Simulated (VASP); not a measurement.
# Sb (I4_1/amd) in VASP: further runs

The runs below take Sb through relaxation of cell and atoms, with PBE.

All numbers are computed with VASP 6.6.1; they aren't measurements. Logs are shortened: lines on timing, memory, paths and dates and some standing lists are left out, and cuts for length are marked.

## Step 1: The cell of the first run

It takes space group I4_1/amd (No. 141, tetragonal). The conventional cell has a = 5.203 Å, b = 5.203 Å, c = 2.862 Å, α = 90.00°, β = 90.00°, γ = 90.00°. Within 3.6 Å of Sb (site symmetry -4m2) lie 10 Sb at 2.70 to 3.37 Å.

## Step 2: Relaxation of cell and atoms, PBE, target pressure 49 GPa, at which the enthalpy is minimised

INCAR

```
SYSTEM = Sb
PREC = Accurate
ENCUT = 600
EDIFF = 1E-6
ISMEAR = -1
SIGMA = 0.08
LREAL = .False.
LASPH = .True.
NELM = 80
ALGO = Normal
ISIF = 3
LWAVE = .False.
LCHARG = .False.
GGA = PE
IBRION = 2
NSW = 60
EDIFFG = -0.005
PSTRESS = 490.0
```

KPOINTS

```
regular mesh
0
Gamma
  15 15 15
  0 0 0
```

POSCAR

```
Sb
1.0
   -2.6015359925      2.6015359925      1.4308447959
    2.6015359925     -2.6015359925      1.4308447959
    2.6015359925      2.6015359925     -1.4308447959
Sb
2
Direct
   -0.3750000000     -0.1250000000     -0.2500000000
    0.3750000000      0.1250000000      0.2500000000
```

Potentials or basis: VASP PAW PBE potentials, release 64 (Sb).

Run with:

```console
> cat potpaw_PBE.64/Sb/POTCAR > POTCAR
> mpirun -np 1 vasp_std > vasp.out
```

OUTCAR:

```text
SYSTEM = Sb
   PREC = Accurate
   ENCUT = 600
   EDIFF = 1E-6
   ISMEAR = -1
   LREAL = .False.
   LASPH = .True.
   NELM = 80
   ISIF = 3
   GGA = PE
   IBRION = 2
   NSW = 60
   EDIFFG = -0.005
   PSTRESS = 490.0

 ion  position               nearest neighbor table
   1  0.625  0.875  0.750-   2 2.70   2 2.70   2 2.70   2 2.70   2 3.37   2 3.37   2 3.37   2 3.37

   2  0.375  0.125  0.250-   1 2.70   1 2.70   1 2.70   1 2.70   1 3.37   1 3.37   1 3.37   1 3.37

  LATTYP: Found a body centered tetragonal cell.
 ALAT       =     5.2030719850
 C/A-ratio  =     0.5500000000

  Lattice vectors:

 A1 = (  -2.6015359925,   2.6015359925,   1.4308447959)
 A2 = (   2.6015359925,  -2.6015359925,   1.4308447959)
 A3 = (   2.6015359925,   2.6015359925,  -1.4308447959)

Analysis of symmetry for initial positions (statically):
=====================================================================
 Subroutine PRICEL returns:
 Original cell was already a primitive cell.

 Routine SETGRP: Setting up the symmetry group for a
 body centered tetragonal supercell.

 Subroutine GETGRP returns: Found 16 space group operations
 (whereof  4 operations were pure point group operations)
 out of a pool of 16 trial point group operations.

The static configuration has the point symmetry C_2h.
 The point group associated with its full space group is D_4h.

Analysis of symmetry for dynamics (positions and initial velocities):
=====================================================================
 Subroutine PRICEL returns:
 Original cell was already a primitive cell.

 Routine SETGRP: Setting up the symmetry group for a
 body centered tetragonal supercell.

 Subroutine GETGRP returns: Found 16 space group operations
 (whereof  4 operations were pure point group operations)
 out of a pool of 16 trial point group operations.

The dynamic configuration has the point symmetry C_2h.
 The point group associated with its full space group is D_4h.

 Subroutine INISYM returns: Found 16 space group operations
 (whereof  4 operations are pure point group operations),
 and found     1 'primitive' translations

----------------------------------------------------------------------------------------

                                     Primitive cell

  volume of cell :      38.7358

  direct lattice vectors                    reciprocal lattice vectors
    -2.601535993  2.601535993  1.430844796     0.000000000  0.192194150  0.349443910
     2.601535993 -2.601535993  1.430844796     0.192194150  0.000000000  0.349443910
     2.601535993  2.601535993 -1.430844796     0.192194150  0.192194150  0.000000000

  length of vectors
     3.947568349  3.947568349  3.947568349     0.398810278  0.398810278  0.271803574

  position of ions in fractional coordinates (direct lattice)
     0.625000000  0.875000000  0.750000000
     0.375000000  0.125000000  0.250000000

  ion indices of the primitive-cell ions
   primitive index   ion index
                 1           1
                 2           2

----------------------------------------------------------------------------------------

 KPOINTS: regular mesh

Automatic generation of k-mesh.
 Grid dimensions read from file:
 generate k-points for:   15   15   15

 Generating k-lattice:

  Cartesian coordinates                     Fractional coordinates (reciprocal lattice)
     0.000000000  0.012812943  0.023296261     0.066666667  0.000000000  0.000000000
     0.012812943  0.000000000  0.023296261     0.000000000  0.066666667  0.000000000
     0.012812943  0.012812943  0.000000000     0.000000000  0.000000000  0.066666667

  Length of vectors
     0.026587352  0.026587352  0.018120238

  Shift w.r.t. Gamma in fractional coordinates (k-lattice)
     0.000000000  0.000000000  0.000000000

 Subroutine IBZKPT returns following result:
 ===========================================

 Found    288 irreducible k-points:

 Following reciprocal coordinates:
            Coordinates               Weight
  0.000000  0.000000  0.000000      1.000000
  0.066667  0.000000 -0.000000      8.000000
  0.133333  0.000000 -0.000000      8.000000
  0.200000  0.000000 -0.000000      8.000000
  0.266667  0.000000 -0.000000      8.000000
  0.333333  0.000000 -0.000000      8.000000
[... 16 lines left out ...]
  0.133333  0.133333 -0.000000      8.000000
  0.200000  0.133333  0.000000     16.000000
 [... further k-points ...]
   k-points           NKPTS =    288   k-points in BZ     NKDIM =    288   number of bands    NBANDS=      9
   number of dos      NEDOS =    301   number of ions     NIONS =      2
   total plane-waves  NPLWV =  32768
   dimension x,y,z NGX =    32 NGY =   32 NGZ =   32
   dimension x,y,z NGXF=    64 NGYF=   64 NGZF=   64
   ions per type =               2
   NGX,Y,Z   is equivalent  to a cutoff of  13.48, 13.48, 13.48 a.u.
   NGXF,Y,Z  is equivalent  to a cutoff of  26.95, 26.95, 26.95 a.u.
 SYSTEM =  Sb
   PREC   = accura    normal or accurate (medium, high low for compatibility)
   ISTART =      0    job   : 0-new  1-cont  2-samecut
   ICHARG =      2    charge: 1-file 2-atom 10-const
   ISPIN  =      1    spin polarized calculation?
   LNONCOLLINEAR =      F non collinear calculations
   LSORBIT =      F    spin-orbit coupling
   LASPH  =      T    aspherical Exc in radial PAW
   ENCUT  =  600.0 eV  44.10 Ry    6.64 a.u.   7.88  7.88  7.88*2*pi/ulx,y,z
   NELM   =     80;   NELMIN=  2; NELMDL= -5     # of ELM steps
   EDIFF  = 0.1E-05   stopping-criterion for ELM
   LREAL  =      F    real-space projection
   EDIFFG = -.5E-02   stopping-criterion for IOM
   NSW    =     60    number of steps for IOM
   IBRION =      2    ionic relax: 0-MD 1-quasi-New 2-CG
   NFREE  =      1    steps in history (QN), initial steepest desc. (CG)
   ISIF   =      3    stress and relaxation
   ISYM   =      2    0-nonsym 1-usesym 2-fastsym
   POTIM  = 0.5000    time-step for ionic-motion
   TEBEG  =    0.0;   TEEND  =   0.0 temperature during run
   PSTRESS=  490.0 pullay stress
   NELECT =      10.0000    total number of electrons
   NUPDOWN=      -1.0000    fix difference up-down
   EMIN   =  10.00;   EMAX   =-10.00  energy-range for DOS
   EFERMI =   0.00;   METHOD = LEGACY
   ISMEAR =    -1;   SIGMA  =   0.08  broadening in eV -4-tet -1-fermi 0-gaus
   EFERMI_NEDOS =   21; number of points for ismear=-14 and -15
   IALGO  =     38    algorithm
   IMIX   =      4    mixing-type and parameters
     AMIX     =   0.40;   BMIX     =  1.00
     AMIX_MAG =   1.60;   BMIX_MAG =  1.00
  volume/ion in A,a.u.               =      19.37       130.70
  Fermi-wavevector in a.u.,A,eV,Ry     =   1.042407  1.969864 14.784266  1.086613
  Thomas-Fermi vector in A             =   2.177071
   LORBIT       =      0    0 simple, 1 ext, 2 COOP (PROOUT), +10 PAW based schemes
   GGA     = PE    functional components
   LHFCALC =     F    Hartree Fock is set to
   AEXX    =    0.0000 exact exchange contribution
   IVDW    =     0    specifies the selected vdW correction
   LEPSILON=     F    determine dielectric tensor
   LRPA    =     F    only Hartree local field effects (RPA)
 conjugate gradient relaxation of ions
 non-spin polarized calculation
  energy-cutoff  :      600.00
  volume of cell :       38.74
 maximum number of plane-waves:      1318
   NGX = 15   NGY = 15   NGZ = 15

--------------------------------------- Ionic step        1  -------------------------------------------

 number of electron      10.0000000 magnetization

 Free energy of the ion-electron system (eV)
  ---------------------------------------------------
  ext. energy  EPLUGINS =         0.00000000
  ---------------------------------------------------
  free energy    TOTEN  =        -5.36289817 eV

  energy without entropy =       -5.34559751  energy(sigma->0) =       -5.35424784

------------------------ aborting loop because EDIFF is reached ----------------------------------------

  FORCE on cell =-STRESS in cart. coord.  units (eV):
  Direction    XX          YY          ZZ          XY          YZ          ZX
  --------------------------------------------------------------------------------------
  -------------------------------------------------------------------------------------
  Total       15.7975052     15.7975052     13.3527364      0.0000000      0.0000000      0.0000000
  in kB      653.4116791    653.4116791    552.2918846      0.0000000      0.0000000      0.0000000
  external PRESSURE =     129.7050809 kB  Pullay stress =     490.0000000 kB
[... 93 lines left out ...]
  FREE ENERGIE OF THE ION-ELECTRON SYSTEM (eV)
  ---------------------------------------------------
  free  energy   TOTEN  =        -6.1618357316 eV

  energy  without entropy=       -6.1459126621  energy(sigma->0) =       -6.15387420

  enthalpy is  TOTEN    =         6.3903300248 eV   P V=       12.5521657564

[... ionic steps 4 to 11 ...]

--------------------------------------- Ionic step       12  -------------------------------------------

 number of electron      10.0000001 magnetization

------------------------ aborting loop because EDIFF is reached ----------------------------------------

  FORCE on cell =-STRESS in cart. coord.  units (eV):
  Direction    XX          YY          ZZ          XY          YZ          ZX
  --------------------------------------------------------------------------------------
  -------------------------------------------------------------------------------------
  Total       12.4425977     12.4425977     12.4671873     -0.0000000     -0.0000000      0.0000000
  in kB      489.8289939    489.8289939    490.7970144     -0.0000000     -0.0000000      0.0000000
  external PRESSURE =       0.1516674 kB  Pullay stress =     490.0000000 kB
[... 61 lines left out ...]
  enthalpy is  TOTEN    =         6.3773305721 eV   P V=       12.4467698503

--------------------------------------- Ionic step       14  -------------------------------------------

 number of electron      10.0000001 magnetization

 Free energy of the ion-electron system (eV)
  ---------------------------------------------------
  ext. energy  EPLUGINS =         0.00000000
  ---------------------------------------------------
  free energy    TOTEN  =        -6.07079147 eV

  energy without entropy =       -6.05325349  energy(sigma->0) =       -6.06202248

 E-fermi :  13.0721     XC(G=0): -11.4109

 val. band max:       13.0581234469   @ k =   0.4000   0.4000   0.0667
 cond. band min:      13.0831936982   @ k =  -0.1333   0.2000   0.1333
 fundamental gap:      0.0250702512
 Fermi energy:        13.0720561542

 k-point     1 :       0.0000    0.0000    0.0000
  band No.  band energies     occupation
      1      -2.9945      2.00000
      2       6.3727      2.00000
      3       7.7469      2.00000
      4       7.7469      2.00000
      5      13.6642      0.00122
      6      17.7464      0.00000
      7      17.7464      0.00000
      8      19.3921      0.00000
      9      19.6877      0.00000
[... 265 lines left out ...]
 k-point    24 :       0.2000    0.1333    0.0000
  band No.  band energies     occupation
      1      -0.4840      2.00000
      2       6.2537      2.00000
      3       9.1558      2.00000
      4      10.0404      2.00000
      5      10.7819      2.00000
      6      11.5383      2.00000
      7      14.8646      0.00000
      8      15.2311      0.00000
      9      16.9820      0.00000

 [... further k-points ...]

------------------------ aborting loop because EDIFF is reached ----------------------------------------

  FORCE on cell =-STRESS in cart. coord.  units (eV):
  Direction    XX          YY          ZZ          XY          YZ          ZX
  --------------------------------------------------------------------------------------
  -------------------------------------------------------------------------------------
  Total       12.4466017     12.4466017     12.4452397      0.0000000      0.0000000     -0.0000000
  in kB      489.9402810    489.9402810    489.8866688      0.0000000      0.0000000     -0.0000000
  external PRESSURE =      -0.0775897 kB  Pullay stress =     490.0000000 kB
[... 17 lines left out ...]
  FREE ENERGIE OF THE ION-ELECTRON SYSTEM (eV)
  ---------------------------------------------------
  free  energy   TOTEN  =        -6.0707914717 eV

  energy  without entropy=       -6.0532534861  energy(sigma->0) =       -6.06202248

  enthalpy is  TOTEN    =         6.3773273803 eV   P V=       12.4481188520

 reached required accuracy - stopping structural energy minimisation
```

It took 4.8 min on 1 thread of Intel Xeon Platinum 8488C (Sapphire Rapids), shared host; peak memory 0.27 GiB.

What came out:

```
Free energy                                                : -6.0708 eV
Relaxed volume                                             : 20.35 Å³/atom
Relaxed cell                                               : a = 4.045 Å, b = 4.045 Å, c = 4.045 Å, α = 97.05°, β = 97.05°, γ = 138.97°
Space group after relaxing (to 0.1 Å)                      : I4_1/amd (No. 141)
Energy change on relaxing (the run minimises the enthalpy) : -353.9 meV/atom
Ionic steps                                                : 14
Pressure after relaxing                                    : 49.0 GPa
Band gap on the k mesh                                     : zero (bands 5 and 6 overlap by 7.70 eV)
```

The path:
```tsv
step	energy change (eV)	largest force (eV/Å)	pressure (GPa)	volume (Å³)
1	0.0000	0.0000	61.97	38.74
2	-2.1796	0.0000	18.31	48.16
3	-0.7989	0.0000	47.00	41.04
4	-0.7484	0.0000	47.96	40.88
5	-0.6772	0.0000	49.61	40.61
6	-0.6997	0.0000	49.15	40.68
7	-0.6984	0.0000	49.18	40.67
8	-0.7285	0.0000	48.60	40.77
9	-0.7058	0.0000	49.03	40.70
10	-0.7063	0.0000	49.03	40.70
11	-0.7072	0.0000	49.01	40.70
12	-0.7067	0.0000	49.02	40.70
13	-0.7065	0.0000	49.02	40.70
14	-0.7079	0.0000	48.99	40.70
```

Final structure:
```cif
data_structure
_symmetry_space_group_name_H-M 'P 1'
_symmetry_Int_Tables_number 1
_cell_length_a 4.0454
_cell_length_b 4.0454
_cell_length_c 4.0454
_cell_angle_alpha 97.054
_cell_angle_beta 97.054
_cell_angle_gamma 138.972
_cell_volume 40.70
loop_
_atom_site_label
_atom_site_type_symbol
_atom_site_fract_x
_atom_site_fract_y
_atom_site_fract_z
_atom_site_occupancy
Sb1 Sb 0.62500 0.87500 0.75000 1
Sb2 Sb 0.37500 0.12500 0.25000 1
```

Caveat: the cell is relaxed towards a set pressure, so the run minimises the enthalpy, not the energy; spin-orbit coupling is left out, which moves the levels of the heavy elements.

## Step 3: Relaxation of cell and atoms, PBE, target pressure 49 GPa, at which the enthalpy is minimised

This run uses another cell than the first one, of 20.29 Å³/atom.

INCAR

```
PREC = Accurate
ENCUT = 600
EDIFF = 1E-6
ISMEAR = -1
SIGMA = 0.08
LREAL = F
LASPH = T
NELM = 100
ALGO = Normal
ISIF = 3
LWAVE = F
LCHARG = F
GGA = PE
IBRION = 2
NSW = 32
EDIFFG = -0.005
PSTRESS = 490.0
```

KPOINTS

```
Automatic mesh
0
Gamma
  15 15 15
```

POSCAR

```
Sb
1.0
   -2.6765806706      2.6765806706      1.4163288421
    2.6765806706     -2.6765806706      1.4163288421
    2.6765806706      2.6765806706     -1.4163288421
Sb
2
Direct
   -0.3750000000     -0.1250000000     -0.2500000000
    0.3750000000      0.1250000000      0.2500000000
```

Potentials or basis: VASP PAW PBE potentials, release 64 (Sb).

Run with:

```console
> cat potpaw_PBE.64/Sb/POTCAR > POTCAR
> mpirun -np 1 vasp_std > vasp.out
```

Wall time 87 s (1 thread of Intel Xeon Platinum 8488C (Sapphire Rapids), shared host); peak memory 0.27 GiB.

It converged, with:

* Free energy: -6.0698 eV
* Relaxed volume: 20.35 Å³/atom
* Relaxed cell: a = 4.045 Å, b = 4.045 Å, c = 4.045 Å, α = 97.05°, β = 97.05°, γ = 138.97°
* Space group after relaxing (to 0.1 Å): I4_1/amd (No. 141)
* Energy change on relaxing (the run minimises the enthalpy): -17.2 meV/atom
* Ionic steps: 3
* Pressure after relaxing: 49.0 GPa
* Band gap on the k mesh: zero (bands 5 and 6 overlap by 7.70 eV)

The path:
```csv
step,energy change (eV),largest force (eV/Å),pressure (GPa),volume (Å³)
1,0.0000,0.0000,49.68,40.59
2,-0.1532,0.0000,46.72,41.10
3,-0.0344,0.0000,49.00,40.70
```

Final structure:
```xyz
2
Lattice="-2.6790 2.6790 1.4176 2.6790 -2.6790 1.4176 2.6790 2.6790 -1.4176" Properties=species:S:1:pos:R:3 pbc="T T T"
Sb    2.6790    1.3395    1.0632
Sb    0.0000    1.3395    0.3544
```

Levels at points of the mesh, in eV from the Fermi level:
```
           k point  band 2  band 3  band 4  band 5  band 6  band 7  band 8  band 9
(0.00, 0.00, 0.00)   -6.70   -5.33   -5.33    0.59    4.67    4.67    6.32    6.62
```

Caveat: the cell is relaxed towards a set pressure, so the run minimises the enthalpy, not the energy; spin-orbit coupling is left out, which moves the levels of the heavy elements.

The gap in the log of VASP goes by the Fermi energy; the results here count the filled bands.